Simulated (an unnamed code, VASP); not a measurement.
**One calculation of SiO2, two programs**

The input INCAR:

```
PREC = Accurate ; ENCUT = 600
EDIFF = 1E-6 ; ISMEAR = 0
SIGMA = 0.05 ; LREAL = False
LASPH = True ; NELM = 120
ALGO = Normal ; ISIF = 2
LWAVE = False ; LCHARG = True
GGA = PE ; LELF = True
LVHAR = True ; NBANDS = 34
GGA_COMPAT = False
```

Contents of KPOINTS:

```
Automatic mesh
0
Gamma
  6 6 4
```

The input POSCAR:

```
SiO2
1.0
    5.0216032327      0.0000000000      0.0000000000
   -2.5108016163      4.3488359672      0.0000000000
    0.0000000000      0.0000000000      5.5097042161
Si O
3 6
Direct
    0.4830720974      0.0088710129      0.3316725892
    0.0000674786      0.4693184413      0.6545676957
    0.5136921496      0.5224956839      0.0137597151
    0.4164632745      0.2690284190      0.2268884108
    0.7690564970      0.1611645559      0.5120046610
    0.8321188668      0.5649889848      0.8772626398
    0.2438821555      0.3833594876      0.7949295338
    0.1871742617      0.7700847968      0.4828449817
    0.5568666039      0.8501710491      0.1060697729
```

Input for the unnamed code:

```yaml
crystal:
  lattice:
    - [5.0216032327, 0.0, 0.0]
    - [-2.5108016163, 4.3488359672, 0.0]
    - [0.0, 0.0, 5.5097042161]
  atoms:
    - { symbol: Si, position: [0.4830720974, 0.0088710129, 0.3316725892] }
    - { symbol: Si, position: [6.74786e-05, 0.4693184413, 0.6545676957] }
    - { symbol: Si, position: [0.5136921496, 0.5224956839, 0.0137597151] }
    - { symbol: O, position: [0.4164632745, 0.269028419, 0.2268884108] }
    - { symbol: O, position: [0.769056497, 0.1611645559, 0.512004661] }
    - { symbol: O, position: [0.8321188668, 0.5649889848, 0.8772626398] }
    - { symbol: O, position: [0.2438821555, 0.3833594876, 0.7949295338] }
    - { symbol: O, position: [0.1871742617, 0.7700847968, 0.4828449817] }
    - { symbol: O, position: [0.5568666039, 0.8501710491, 0.1060697729] }
basis:
  ecutwfc: 520.0
kpoints:
  mp_grid: { grid: [6, 6, 4] }
hamiltonian:
  xc: pbe
  pseudopotentials: { kind: paw, paw: { folder: soft_1 } }
scf:
  occupations: { method: gaussian, width: 0.05 }
output:
  forces: true
  stress: true
  eigenvalues: true
  write_density: true
  write_potential: true
  elf: true
  volumetric_format: npy
```

Change from the starting cell: mode 4 frozen in at +0.197 Å and mode 17 at -0.076 Å (largest displacements).

Alike in both runs: task single point; functional PBE; k mesh 6 × 6 × 4; occupations gaussian, width 0.05 eV; no spin polarisation.

|  | VASP | unnamed code |
| --- | --- | --- |
| version | VASP 6.6.1 | unnamed code |
| potentials or method | VASP PAW PBE potentials, release 64 (Si, O) | scalar-relativistic, plane waves, PAW |
| plane-wave cutoff (eV) | 600 | 520 |
| valence electrons in the cell | 48 | 48 |

```tsv
	VASP	unnamed code	unnamed code less VASP
gap on the k mesh at the Fermi level (eV)	5.21	5.21	+0.004
least direct gap on the mesh (eV)	5.35	5.35	+0.002
pressure (GPa)	-1.3	-1.2	+0.17
traceless stress, the component that is largest in VASP (GPa)	3.01	3.02	+0.013
rms of the force components (eV/Å)	0.923	0.921	-0.0018
```

Atom by atom the forces differ by 0.009 eV/Å (rms over components).

Cost of the runs:

- unnamed code: 50 s of wall time on 2 threads of an Arm Neoverse N1, started by `dft run input.yaml --threads 2 --pin off --max-ram 4096MiB --backend cpu --events-out ev --progress --plain --runs-dir out`.

Each run was timed once on a shared host, so it is rough. A run may also have computed things that aren't shown. The unnamed code was a development build. These times show the scale of the cost.
